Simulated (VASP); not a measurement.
Wanted: the native input for a VASP 6.6.1 run.

```yaml
Task: single point
Functional: PBE
Potentials_or_basis: VASP PAW PBE potentials, release 64 (Cd, Te)
Cutoff: 520 eV
k_mesh: 2 × 2 × 2
Occupations: fermi-dirac, width 0.026 eV
Spin: no spin polarisation
Dipole_correction: no
Further_INCAR_settings: LREAL = Auto; ALGO = Normal; EDIFF = 1e-06; NBANDS = 86
```

The structure of CdTe lies in POSCAR:

```
CdTe
1.0
    0.0000000000      6.5599102315      6.5599102315
    6.5599102315      0.0000000000      6.5599102315
    6.5599102315      6.5599102315      0.0000000000
Cd Te
8 8
Direct
   -0.0122588568      0.0037096544     -0.0056578518
    0.0028626916      0.0042733816      0.5112577584
    0.0057843779      0.4962615166      0.0028806797
    0.0121077114      0.5059678232      0.4864209093
    0.4839730862      0.0017503288      0.0089024084
    0.5207511047     -0.0047748367      0.4875972974
    0.5051787118      0.5092020900      0.0028454658
    0.4934872408      0.4945977743      0.5023393436
    0.1110656967      0.1152678883      0.1462024580
    0.1377070673      0.1350718179      0.6117121818
    0.1417374579      0.6168189590      0.1125852297
    0.1162422919      0.6321661202      0.6343627966
    0.6122777383      0.1420766393      0.1185409514
    0.6343967910      0.1147393750      0.6214600286
    0.6319642120      0.6380249656      0.1145356375
    0.6339015860      0.6317794533      0.6072870450
```

These files were run (other wordings do the same):

INCAR

```
PREC = Accurate
ENCUT = 520
EDIFF = 1E-6
ISMEAR = -1
SIGMA = 0.026
LREAL = Auto
LASPH = T
NELM = 60
ALGO = Normal
ISIF = 2
LWAVE = F
LCHARG = F
GGA = PE
NBANDS = 86
```

KPOINTS

```
regular mesh
0
Gamma
  2 2 2
```

Potentials or basis: VASP PAW PBE potentials, release 64 (Cd, Te).

Launch:

```console
$ cat potpaw_PBE.64/Cd/POTCAR potpaw_PBE.64/Te/POTCAR > POTCAR
$ mpirun -np 1 vasp_std > vasp.out
```

Results of the run:

| Property | Result |
| --- | --- |
| Pressure | 1.4 GPa |
| Largest force | 0.746 eV/Å |
| Band gap on the k mesh | 0.60 eV |

Caveat: the atoms stand as in a frame of molecular dynamics; spin-orbit coupling is left out, which moves the levels of the heavy elements.

Run time: 6.9 min on 1 thread of AMD EPYC 9R45 96-Core Processor (Zen 5), with other jobs on the host, peak memory 0.77 GiB.
